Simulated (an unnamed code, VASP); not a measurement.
# Two plane-wave programs on YBe

```
Y Be
1.0
     0.00000    2.59203    2.59203
     2.59203    0.00000    2.59203
     2.59203    2.59203    0.00000
Y Be
1 1
Direct
  0.00000 0.00000 0.00000
  0.50000 0.50000 0.50000
```

Alike in both runs: task relaxation of cell and atoms; functional PBE; k mesh 6 × 6 × 6; occupations gaussian, width 0.1 eV; no spin polarisation.

```csv
,VASP,unnamed code
version,VASP 6.6.1,unnamed code
potentials or method,"VASP PAW PBE potentials, release 64 (Y_sv, Be), cutoff 600 eV","scalar-relativistic, plane waves, PAW"
valence electrons in the cell,13,13
```

VASP gave:

```
gap on the k mesh at the Fermi level, each at its own relaxed structure (eV) : none
relaxed volume (Å³/atom)                                                     : 22.87
relaxed cell length with the largest relative difference (Å)                 : 4.014
```

**Question.** Estimate the unnamed code's values.

**Answer.** gap on the k mesh at the Fermi level, each at its own relaxed structure (eV): none; relaxed volume (Å³/atom): 22.82; relaxed cell length with the largest relative difference (Å): 4.011.

A gap of «none» marks a metal or a gap that the smearing closes.

Noted on VASP's run: the volume moved by over 15 %.

Time and hardware:

- unnamed code: 2.8 s of wall time on 1 thread of an Arm Neoverse V2, started by `dft run input.yaml --threads 1 --pin off --max-ram 2560MiB --backend cpu --events-out ev --progress --plain --runs-dir out`.

Each time is that of a single run on a shared host, so it is rough. The unnamed code's time covers its whole relaxation, of 5 steps. The unnamed code was a development build.
